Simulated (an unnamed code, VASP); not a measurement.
## One calculation of La, two programs

```
La
1.0
     3.58822    0.00000    0.00000
    -1.79411    3.10749    0.00000
     0.00000    0.00000    5.81291
La
2
Direct
  0.33333 0.66667 0.25000
  0.66667 0.33333 0.75000
```

Alike in both runs: task relaxation of cell and atoms; functional LDA; k mesh 13 × 13 × 7; occupations fermi-dirac, width 0.05 eV; no spin polarisation.

```csv
,VASP,unnamed code
version,VASP 6.6.1,unnamed code
potentials or method,"VASP PAW LDA potentials, release 64 (La)","PAW with the unnamed code's default frozen-core files, scalar-relativistic"
plane-wave cutoff (eV),600,420
valence electrons in the cell,22,22
```

The unnamed code gave:

```
relaxed volume (Å³/atom)                                                      : 32.71
relaxed length of the cell vector where the two differ most in proportion (Å) : 3.578
```

**Question.** What did VASP give for the same quantities?

**Answer.** Relaxed volume (Å³/atom): 32.55; relaxed length of the cell vector where the two differ most in proportion (Å): 3.570.

LDA's correlation is that of Perdew and Zunger in VASP and of Perdew and Wang (1992) in the unnamed code.

Spin-orbit coupling is off throughout.

Run times:

- unnamed code: 19 s of wall time on 1 thread of an Arm Neoverse V1, started by `dft run input.yaml --threads 1 --pin off --max-ram 3072MiB --backend cpu --events-out ev --progress --plain --runs-dir out`.

Each run was timed once on a host shared with other jobs, which can slow it. The unnamed code's time covers its whole relaxation, of 4 steps. The unnamed code was a development build. These times show the scale of the cost.
